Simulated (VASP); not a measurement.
# Si5C (P-6m2) in VASP: relaxation of cell and atoms with PBE

Aim: the relaxation of cell and atoms of Si5C with PBE.

All numbers are computed with VASP 6.6.1; they aren't measurements. Logs are shortened: lines on timing, memory, paths and dates and some standing lists are left out, and cuts for length are marked.

### Step 1. The cell of the first run

Symmetry: P-6m2, No. 187, hexagonal system. The conventional cell has a = 2.761 Å, b = 2.761 Å, c = 13.451 Å, α = 90.00°, β = 90.00°, γ = 120.00°. Within 3.6 Å of Si (site symmetry 3m) lie 9 Si at 2.75 to 2.76 Å and 3 C at 2.75 Å. Si (site symmetry -6m2) has 12 Si at 2.75 to 2.76 Å within 3.6 Å. Within 3.6 Å of Si (site symmetry 3m) lie 12 Si at 2.75 to 2.76 Å. C (site symmetry -6m2) has 6 Si at 2.75 Å and 6 C at 2.76 Å within 3.6 Å.

### Step 2. Relaxation of cell and atoms, PBE

INCAR

```
SYSTEM = Si5C
  PREC = Accurate
  ENCUT = 1300
  EDIFF = 1E-7
  ISMEAR = 0
  SIGMA = 0.1
  LREAL = .FALSE.
  LASPH = .TRUE.
  NELM = 120
  ALGO = Normal
  ISIF = 3
  LWAVE = .FALSE.
  LCHARG = .FALSE.
  GGA = PE
  IBRION = 2
  NSW = 90
  EDIFFG = -0.04
  GGA_COMPAT = .FALSE.
  NELMIN = 4
```

KPOINTS

```
Automatic mesh
0
G
  6 6 2
  0 0 0
```

POSCAR

```
Si5C
1.0
    2.7608573500      0.0000000000      0.0000000000
   -1.3804286700      2.3909726000      0.0000000000
    0.0000000000      0.0000000000     13.4513663100
Si C
5 1
Direct
    0.3333333300      0.6666666700      0.6666666700
    0.3333333300      0.6666666700      0.0000000000
    0.3333333300      0.6666666700      0.3333333300
    0.6666666700      0.3333333300      0.8333333300
    0.6666666700      0.3333333300      0.1666666700
    0.6666666700      0.3333333300      0.5000000000
```

Potentials or basis: VASP PAW PBE potentials, release 64 (Si, C_h).

Launch:

```
cat potpaw_PBE.64/Si/POTCAR potpaw_PBE.64/C_h/POTCAR > POTCAR
mpirun -np 1 vasp_std > vasp.out
```

OUTCAR:

```text
SYSTEM = Si5C
   PREC = Accurate
   ENCUT = 1300
   EDIFF = 1E-7
   ISMEAR = 0
   LREAL = .FALSE.
   LASPH = .TRUE.
   NELM = 120
   ISIF = 3
   GGA = PE
   IBRION = 2
   NSW = 90
   EDIFFG = -0.04
   NELMIN = 4

 ion  position               nearest neighbor table
   1  0.333  0.667  0.667-   4 2.75   4 2.75   4 2.75
   2  0.333  0.667  0.000-   4 2.75   5 2.75   4 2.75   5 2.75   4 2.75   5 2.75
   3  0.333  0.667  0.333-   5 2.75   5 2.75   5 2.75
   4  0.667  0.333  0.833-   1 2.75   1 2.75   1 2.75   2 2.75   2 2.75   2 2.75
   5  0.667  0.333  0.167-   3 2.75   3 2.75   3 2.75   2 2.75   2 2.75   2 2.75
   6  0.667  0.333  0.500-

  LATTYP: Found a hexagonal cell.
 ALAT       =     2.7608573500
 C/A-ratio  =     4.8721699837

  Lattice vectors:

 A1 = (   2.7608573500,   0.0000000000,   0.0000000000)
 A2 = (  -1.3804286700,   2.3909726000,   0.0000000000)
 A3 = (   0.0000000000,   0.0000000000,  13.4513663100)

Analysis of symmetry for initial positions (statically):
=====================================================================
 Subroutine PRICEL returns:
 Original cell was already a primitive cell.

 Routine SETGRP: Setting up the symmetry group for a
 hexagonal supercell.

 Subroutine GETGRP returns: Found 12 space group operations
 (whereof 12 operations were pure point group operations)
 out of a pool of 24 trial point group operations.

The static configuration has the point symmetry D_3h.

Analysis of symmetry for dynamics (positions and initial velocities):
=====================================================================
 Subroutine PRICEL returns:
 Original cell was already a primitive cell.

 Routine SETGRP: Setting up the symmetry group for a
 hexagonal supercell.

 Subroutine GETGRP returns: Found 12 space group operations
 (whereof 12 operations were pure point group operations)
 out of a pool of 24 trial point group operations.

The dynamic configuration has the point symmetry D_3h.

 Subroutine INISYM returns: Found 12 space group operations
 (whereof 12 operations are pure point group operations),
 and found     1 'primitive' translations

----------------------------------------------------------------------------------------

                                     Primitive cell

  volume of cell :      88.7943

  direct lattice vectors                    reciprocal lattice vectors
     2.760857350  0.000000000  0.000000000     0.362206327  0.209119920  0.000000000
    -1.380428670  2.390972600  0.000000000     0.000000000  0.418239841  0.000000000
     0.000000000  0.000000000 13.451366310     0.000000000  0.000000000  0.074341890

  length of vectors
     2.760857350  2.760857346 13.451366310     0.418239840  0.418239841  0.074341890

  position of ions in fractional coordinates (direct lattice)
     0.333333330  0.666666670  0.666666670
     0.333333330  0.666666670  0.000000000
     0.333333330  0.666666670  0.333333330
     0.666666670  0.333333330  0.833333330
     0.666666670  0.333333330  0.166666670
     0.666666670  0.333333330  0.500000000

  ion indices of the primitive-cell ions
   primitive index   ion index
                 1           1
                 2           2
                 3           3
                 4           4
                 5           5
                 6           6

----------------------------------------------------------------------------------------

 KPOINTS: Automatic mesh

Automatic generation of k-mesh.
 Grid dimensions read from file:
 generate k-points for:    6    6    2

 Generating k-lattice:

  Cartesian coordinates                     Fractional coordinates (reciprocal lattice)
     0.060367721  0.034853320  0.000000000     0.166666667  0.000000000  0.000000000
     0.000000000  0.069706640  0.000000000     0.000000000  0.166666667  0.000000000
     0.000000000  0.000000000  0.037170945     0.000000000  0.000000000  0.500000000

  Length of vectors
     0.069706640  0.069706640  0.037170945

  Shift w.r.t. Gamma in fractional coordinates (k-lattice)
     0.000000000  0.000000000  0.000000000

 Subroutine IBZKPT returns following result:
 ===========================================

 Found     14 irreducible k-points:

 Following reciprocal coordinates:
            Coordinates               Weight
  0.000000  0.000000  0.000000      1.000000
  0.166667  0.000000  0.000000      6.000000
  0.333333 -0.000000  0.000000      6.000000
  0.500000 -0.000000  0.000000      3.000000
  0.166667  0.166667  0.000000      6.000000
  0.333333  0.166667  0.000000     12.000000
  0.333333  0.333333  0.000000      2.000000
  0.000000  0.000000  0.500000      1.000000
  0.166667  0.000000  0.500000      6.000000
  0.333333 -0.000000  0.500000      6.000000
  0.500000 -0.000000  0.500000      3.000000
  0.166667  0.166667  0.500000      6.000000
  0.333333  0.166667  0.500000     12.000000
  0.333333  0.333333  0.500000      2.000000
   k-points           NKPTS =     14   k-points in BZ     NKDIM =     14   number of bands    NBANDS=     16
   number of dos      NEDOS =    301   number of ions     NIONS =      6
   total plane-waves  NPLWV = 163840
   dimension x,y,z NGX =    32 NGY =   32 NGZ =  160
   dimension x,y,z NGXF=    64 NGYF=   64 NGZF=  320
   ions per type =               5   1
   NGX,Y,Z   is equivalent  to a cutoff of  19.27, 19.27, 19.77 a.u.
   NGXF,Y,Z  is equivalent  to a cutoff of  38.54, 38.54, 39.55 a.u.
 SYSTEM =  Si5C
   PREC   = accura    normal or accurate (medium, high low for compatibility)
   ISTART =      0    job   : 0-new  1-cont  2-samecut
   ICHARG =      2    charge: 1-file 2-atom 10-const
   ISPIN  =      1    spin polarized calculation?
   LNONCOLLINEAR =      F non collinear calculations
   LSORBIT =      F    spin-orbit coupling
   LASPH  =      T    aspherical Exc in radial PAW
   ENCUT  = 1300.0 eV  95.55 Ry    9.77 a.u.   8.12  8.12 39.55*2*pi/ulx,y,z
   NELM   =    120;   NELMIN=  4; NELMDL= -5     # of ELM steps
   EDIFF  = 0.1E-06   stopping-criterion for ELM
   LREAL  =      F    real-space projection
   EDIFFG = -.4E-01   stopping-criterion for IOM
   NSW    =     90    number of steps for IOM
   IBRION =      2    ionic relax: 0-MD 1-quasi-New 2-CG
   NFREE  =      1    steps in history (QN), initial steepest desc. (CG)
   ISIF   =      3    stress and relaxation
   ISYM   =      2    0-nonsym 1-usesym 2-fastsym
   POTIM  = 0.5000    time-step for ionic-motion
   TEBEG  =    0.0;   TEEND  =   0.0 temperature during run
   PSTRESS=    0.0 pullay stress
   NELECT =      24.0000    total number of electrons
   NUPDOWN=      -1.0000    fix difference up-down
   EMIN   =  10.00;   EMAX   =-10.00  energy-range for DOS
   EFERMI =   0.00;   METHOD = LEGACY
   ISMEAR =     0;   SIGMA  =   0.10  broadening in eV -4-tet -1-fermi 0-gaus
   EFERMI_NEDOS =   21; number of points for ismear=-14 and -15
   IALGO  =     38    algorithm
   IMIX   =      4    mixing-type and parameters
     AMIX     =   0.40;   BMIX     =  1.00
     AMIX_MAG =   1.60;   BMIX_MAG =  1.00
  volume/ion in A,a.u.               =      14.80        99.87
  Fermi-wavevector in a.u.,A,eV,Ry     =   1.058482  2.000241 15.243760  1.120385
  Thomas-Fermi vector in A             =   2.193793
   LORBIT       =      0    0 simple, 1 ext, 2 COOP (PROOUT), +10 PAW based schemes
   GGA     = PE    functional components
   LHFCALC =     F    Hartree Fock is set to
   AEXX    =    0.0000 exact exchange contribution
   IVDW    =     0    specifies the selected vdW correction
   LEPSILON=     F    determine dielectric tensor
   LRPA    =     F    only Hartree local field effects (RPA)
 conjugate gradient relaxation of ions
 non-spin polarized calculation
 Gauss-broadening in eV      SIGMA  =   0.10
  energy-cutoff  :     1300.00
  volume of cell :       88.79
 maximum number of plane-waves:      9482
   NGX = 17   NGY = 17   NGZ = 79

--------------------------------------- Ionic step        1  -------------------------------------------

 number of electron      24.0000000 magnetization

 Free energy of the ion-electron system (eV)
  ---------------------------------------------------
  ext. energy  EPLUGINS =         0.00000000
  ---------------------------------------------------
  free energy    TOTEN  =       -28.48310253 eV

  energy without entropy =      -28.46024339  energy(sigma->0) =      -28.47167296

------------------------ aborting loop because EDIFF is reached ----------------------------------------

  FORCE on cell =-STRESS in cart. coord.  units (eV):
  Direction    XX          YY          ZZ          XY          YZ          ZX
  --------------------------------------------------------------------------------------
  -------------------------------------------------------------------------------------
  Total       -2.6021665     -2.6021665     -8.8629270     -0.0000000      0.0000000     -0.0000000
  in kB      -46.9527142    -46.9527141   -159.9200022     -0.0000001      0.0000000     -0.0000000
  external PRESSURE =     -84.6084769 kB  Pullay stress =       0.0000000 kB
[... 101 lines left out ...]
  FREE ENERGIE OF THE ION-ELECTRON SYSTEM (eV)
  ---------------------------------------------------
  free  energy   TOTEN  =       -29.2391209758 eV

  energy  without entropy=      -29.2286349629  energy(sigma->0) =      -29.23387797

 E-fermi :   9.8964     XC(G=0): -11.2788

 val. band max:        9.8167692772   @ k =   0.5000  -0.0000   0.5000
 cond. band min:       9.9033684095   @ k =   0.3333   0.1667   0.5000
 fundamental gap:      0.0865991323
 Fermi energy:         9.8963914503

 k-point     1 :       0.0000    0.0000    0.0000
  band No.  band energies     occupation
      1      -6.2894      2.00000
      2      -3.8933      2.00000
      3      -2.7655      2.00000
      4       0.2422      2.00000
      5       0.6916      2.00000
      6       5.9895      2.00000
[... 243 lines left out ...]
      3       2.3774      2.00000
      4       2.5590      2.00000
      5       2.8232      2.00000
      6       4.0709      2.00000
[... 8 lines left out ...]
     15       9.2892      2.00000
     16      11.1242      0.00000

[... ionic steps 4 to 15 ...]

--------------------------------------- Ionic step       16  -------------------------------------------

 number of electron      24.0000000 magnetization

------------------------ aborting loop because EDIFF is reached ----------------------------------------
[... 75 lines left out ...]
--------------------------------------- Ionic step       18  -------------------------------------------

 number of electron      24.0000000 magnetization

 Free energy of the ion-electron system (eV)
  ---------------------------------------------------
  ext. energy  EPLUGINS =         0.00000000
  ---------------------------------------------------
  free energy    TOTEN  =       -32.45837318 eV

  energy without entropy =      -32.43994679  energy(sigma->0) =      -32.44915999

 E-fermi :  10.1201     XC(G=0): -11.3660

 val. band max:       10.1140255820   @ k =   0.3333   0.1667   0.5000
 cond. band min:      10.2798540831   @ k =   0.3333  -0.0000   0.0000
 fundamental gap:      0.1658285011
 Fermi energy:        10.1200830010

 k-point     1 :       0.0000    0.0000    0.0000
  band No.  band energies     occupation
      1      -6.3806      2.00000
      2      -3.4633      2.00000
      3      -2.8372      2.00000
      4       0.4665      2.00000
      5       0.6330      2.00000
      6       6.0918      2.00000
[... 288 lines left out ...]
  FREE ENERGIE OF THE ION-ELECTRON SYSTEM (eV)
  ---------------------------------------------------
  free  energy   TOTEN  =       -32.4583731826 eV

  energy  without entropy=      -32.4399467920  energy(sigma->0) =      -32.44915999

 reached required accuracy - stopping structural energy minimisation
```

Wall time 22 min (1 thread of AMD EPYC 7R43 (Zen 3), shared host); peak memory 0.45 GiB.

Results:

| Property | Result |
| --- | --- |
| Free energy | -32.4584 eV |
| Relaxed volume | 12.90 Å³/atom |
| Relaxed cell | a = 2.944 Å, b = 2.944 Å, c = 10.310 Å, α = 90.00°, β = 90.00°, γ = 120.00° |
| Space group after relaxing (to 0.1 Å) | P-6m2 (No. 187) |
| Energy gained by relaxing | 662.5 meV/atom |
| Ionic steps | 18 |
| Pressure after relaxing | -0.2 GPa |
| Largest force after relaxing | 0.015 eV/Å |
| Band gap on the k mesh | zero (bands 12 and 13 overlap by 7.68 eV) |

Forces on the atoms (eV/Å):
```
Si   0.000  0.000 -0.008
Si   0.000  0.000  0.000
Si   0.000  0.000  0.008
Si   0.000  0.000  0.015
Si   0.000  0.000 -0.015
C    0.000  0.000  0.000
```

The path:
| step | energy change (eV) | largest force (eV/Å) | pressure (GPa) | volume (Å³) |
| --- | --- | --- | --- | --- |
| 1 | 0.0000 | 1.3803 | -8.46 | 88.79 |
| 2 | -0.7042 | 1.7933 | 0.03 | 79.05 |
| 3 | -0.7560 | 1.8792 | 2.61 | 76.69 |
| 4 | -0.7570 | 2.0488 | 9.50 | 72.07 |
| 5 | -1.1152 | 2.1634 | 11.16 | 71.13 |
| 6 | -2.7434 | 2.9546 | 22.83 | 67.61 |
| 7 | -3.1390 | 2.6098 | 20.03 | 69.43 |
| 8 | -3.1881 | 2.4354 | 18.89 | 70.31 |
| 9 | -3.5532 | 1.9344 | 11.48 | 72.84 |
| 10 | -3.8780 | 0.5721 | -3.93 | 80.57 |
| 11 | -3.8899 | 0.7162 | -2.19 | 79.41 |
| 12 | -3.8902 | 0.7477 | -1.81 | 79.17 |
| 13 | -3.9080 | 0.6712 | -1.58 | 78.92 |
| 14 | -3.9482 | 0.4493 | -0.84 | 78.17 |
| 15 | -3.9691 | 0.1842 | 0.91 | 76.68 |
| 16 | -3.9713 | 0.1367 | 0.47 | 77.02 |
| 17 | -3.9741 | 0.0710 | 0.18 | 77.20 |
| 18 | -3.9753 | 0.0154 | -0.15 | 77.39 |

Final structure:
```
Si C
1.0
     2.94403    0.00000    0.00000
    -1.47201    2.54960    0.00000
     0.00000    0.00000   10.31020
Si C
5 1
Direct
  0.33333 0.66667 0.61838
  0.33333 0.66667 0.00000
  0.33333 0.66667 0.38162
  0.66667 0.33333 0.81363
  0.66667 0.33333 0.18637
  0.66667 0.33333 0.50000
```

Caveat: the k points lie up to 0.41 Å⁻¹ apart in the final cell, too coarse for converged energies and pressures of a metal; a cell axis changed by over 15 % at a fixed basis, so the end point is rough.

The gap in the log of VASP goes by the Fermi energy; the results here count the filled bands.